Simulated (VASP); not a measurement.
Wanted: the native input for a VASP 6.6.1 run.

```yaml
Task: single point
Functional: HSE06
Potentials_or_basis: VASP PAW PBE potentials, release 64 (S, Ta_pv)
Cutoff: 400 eV
k_mesh: 6 × 6 × 1
Occupations: gaussian, width 0.04 eV
Spin: no spin polarisation
Dipole_correction: yes
Grid_for_exact_exchange_PRECFOCK: Normal
Further_INCAR_settings: ALGO = Normal; EDIFF = 1e-06; NBANDS = 18
Share_of_exact_exchange: 0.25
Screening_parameter: 0.2079 1/Å
```

System: TaS2, a slab with vacuum.

```
S Ta
1.0
     3.29017    0.00000    0.00000
    -1.64509    2.84937    0.00000
     0.00000    0.00000   25.90000
S Ta
2 1
Cartesian
  1.6451 0.9498 7.6907
  1.6451 0.9498 10.8373
  0.0000 1.8996 9.2649
```

One way to write it, as run:

POSCAR

```
TaS2
1.0
    3.2901700926      0.0000000000      0.0000000000
   -1.6450850463      2.8493708830      0.0000000000
    0.0000000000      0.0000000000     25.9000000000
S Ta
2 1
Direct
    0.6666666667      0.3333333333      0.2969401180
    0.6666666667      0.3333333333      0.4184276170
    0.3333333333      0.6666666667      0.3577195400
```

INCAR.step1

```
PREC = Accurate ; ENCUT = 400
EDIFF = 1E-5 ; ISMEAR = 0
SIGMA = 0.04 ; LREAL = F
LASPH = T ; NELM = 120
ALGO = Normal ; ISIF = 2
LWAVE = T ; LDIPOL = T
IDIPOL = 3 ; DIPOL = 0.5 0.5 0.358
NBANDS = 18 ; GGA = PE
GGA_COMPAT = F ; NELMDL = -8
```

INCAR.step2

```
PREC = Accurate ; ENCUT = 400
EDIFF = 1E-6 ; ISMEAR = 0
SIGMA = 0.04 ; LREAL = F
LASPH = T ; NELM = 120
ALGO = Normal ; ISIF = 2
LWAVE = F ; LCHARG = T
LDIPOL = T ; IDIPOL = 3
DIPOL = 0.5 0.5 0.358 ; GGA = PE
LHFCALC = T ; HFSCREEN = 0.2079
PRECFOCK = Normal ; LELF = T
LVHAR = T ; LVACPOTAV = T
NBANDS = 18 ; ISTART = 1
GGA_COMPAT = F
```

KPOINTS

```
Automatic mesh
0
Gamma
  6 6 1
```

Potentials or basis: VASP PAW PBE potentials, release 64 (S, Ta_pv).

Command:

```bash
$ cat potpaw_PBE.64/S/POTCAR potpaw_PBE.64/Ta_pv/POTCAR > POTCAR
$ cp INCAR.step1 INCAR
$ mpirun -np 1 vasp_std > vasp.out
$ cp INCAR.step2 INCAR
$ mpirun -np 1 vasp_std > vasp.out
```

It gave:

```json
{
 "Largest force": "0.290 eV/Å",
 "Band gap on the k mesh": "zero (an odd number of electrons rules out a gap without spin polarisation)"
}
```

Caveat: the k points lie up to 0.37 Å⁻¹ apart, too coarse for converged energies and pressures of a metal; the PAW data sets were made with another functional, which shifts forces and pressure a little; spin-orbit coupling is left out, which moves the levels of the heavy elements; an odd number of electrons without spin polarisation forces a metal; a magnetic or distorted state may lie lower.

Run time: 33 min on 1 thread of Oxide Virtual Turin-like Processor, with other jobs on the host, peak memory 0.38 GiB.
